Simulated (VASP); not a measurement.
Be, 2 atoms in the cell. The structure is hexagonal, space group P6_3/mmc (No. 194). The conventional cell has a = 2.300 Å, b = 2.300 Å, c = 3.601 Å, α = 90.00°, β = 90.00°, γ = 120.00°. Be (site symmetry -6m2) has 12 Be at 2.24 to 2.30 Å within 3.0 Å. 

```yaml
Program: VASP 6.6.1
Task: electric field gradients
Functional: LDA
Potentials_or_basis: VASP PAW LDA potentials, release 64 (Be)
Cutoff: 520 eV
k_mesh: 16 × 16 × 9
Occupations: fermi-dirac, width 0.05 eV
Spin: no spin polarisation
Dipole_correction: no
Further_INCAR_settings: ALGO = Normal; EDIFF = 1e-08; NBANDS = 9
```

Potentials or basis: VASP PAW LDA potentials, release 64 (Be).

Command:

```bash
$ cat potpaw_LDA.64/Be/POTCAR > POTCAR
$ mpirun -np 1 vasp_std > vasp.out
```

Hardware: 1 thread of Intel Xeon 8481C (shared host).

Task: Estimate the wall time of this run.

Result: Wall time 13 s on 1 thread of Intel Xeon 8481C (shared host), peak memory 0.13 GiB. Counts: scf iterations 10, k points 150.
